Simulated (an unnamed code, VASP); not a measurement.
One calculation of Ge2Sb2Te5, two programs

```
Ge Sb Te
1.0
     4.23211    0.00000    0.00000
    -2.11605    3.66511    0.00000
     0.00000    0.00000   17.45151
Ge Sb Te
2 2 5
Direct
  0.00000 0.00000 0.34088
  0.00000 0.00000 0.65912
  0.33333 0.66667 0.11353
  0.66667 0.33333 0.88647
  0.00000 0.00000 0.00000
  0.33333 0.66667 0.78874
  0.66667 0.33333 0.21126
  0.33333 0.66667 0.42290
  0.66667 0.33333 0.57710
```

Alike in both runs: task single point; functional PBE; dispersion D3(BJ); k mesh 10 × 10 × 2; occupations gaussian, width 0.05 eV; no spin polarisation.

|  | VASP | unnamed code |
| --- | --- | --- |
| version | VASP 6.6.1 | unnamed code |
| potentials or method | VASP PAW PBE potentials, release 64 (Ge_d, Sb, Te) | scalar-relativistic, plane waves, PAW |
| plane-wave cutoff (eV) | 500 | 420 |
| valence electrons in the cell | 68 | 138 |

```csv
,VASP,unnamed code,unnamed code less VASP
rms of the force components (eV/Å),0.058,0.051,-0.0072
```

Atom by atom the forces differ by 0.010 eV/Å (rms over components). VASP's potentials hold 68 valence electrons a cell and the unnamed code's 138, so a difference there can come from the potentials and not from the codes. The unnamed code's warnings: dispersion switch in reach, structure snapped to symmetry.

Spin-orbit coupling is off throughout.

Time and hardware:

- unnamed code: 7.2 s of wall time on 3 threads of an Intel Xeon at 2.3 GHz, started by `dft run input.yaml --threads 3 --pin off --max-ram 8192MiB --backend cpu --events-out ev --progress --plain --runs-dir out`.

Each time is that of a single run on a shared host, so it is rough. A run may also have computed things that aren't shown. The unnamed code was a development build. These times show the scale of the cost.
